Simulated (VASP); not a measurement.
Input of a VASP 6.6.1 run:

File INCAR:

```
  PREC = Accurate
  ENCUT = 520
  EDIFF = 1E-6
  ISMEAR = -1
  SIGMA = 0.05
  LREAL = F
  LASPH = T
  NELM = 150
  ALGO = Normal
  ISIF = 2
  LWAVE = F
  LCHARG = F
  ISPIN = 2
  MAGMOM = 1 1 0 0.6 0
  LORBIT = 11
  LMAXMIX = 4
  GGA = RP
  NBANDS = 40
```

File KPOINTS:

```
regular mesh
0
Gamma
  6 6 4
```

File POSCAR:

```
NiMoIrPdW
1.0
    4.1397773840      0.0000029027      0.0000000000
   -2.0698912058      3.5851509292      0.0000000000
    0.0000000000      0.0000000000      5.4774792397
Ni Mo Pd Ir W
1 1 1 1 1
Direct
    0.0000000000      0.0000000000      0.9563925381
    0.6666666667      0.3333333333      0.9639905857
    0.6666666667      0.3333333333      0.4640695840
    0.3333333333      0.6666666667      0.7250863321
    0.3333333333      0.6666666667      0.2349109600
```

Potentials or basis: VASP PAW PBE potentials, release 64 (Ni, Mo_sv, Pd, Ir, W_sv).

The run is started by

```sh
$ cat potpaw_PBE.64/Ni/POTCAR potpaw_PBE.64/Mo_sv/POTCAR potpaw_PBE.64/Pd/POTCAR potpaw_PBE.64/Ir/POTCAR potpaw_PBE.64/W_sv/POTCAR > POTCAR
$ mpirun -np 1 vasp_std > vasp.out
```

**Question.** Predict the net moment.

**Answer.** 0.00 μB per cell.

**Question.** What does it give for the largest force?

**Answer.** 0.014 eV/Å.

**Question.** What does it give for the pressure?

**Answer.** 0.2 GPa.

Forces in eV/Å, atoms in the order of the input:
```
Ni   0.000  0.000 -0.004
Mo   0.000  0.000 -0.005
Pd   0.000  0.000  0.005
Ir   0.000  0.000  0.014
W    0.000  0.000 -0.009
```

Caveat: the moments typed at the start vanished in this run; the PAW data sets were made with another functional, which shifts forces and pressure a little.

Run time: the RPBE single point behind this (5 atoms in its input) took 4.4 min on one MPI rank of Intel Xeon Platinum 8259CL (Skylake/Cascade Lake). The host was shared, so the time is rough.
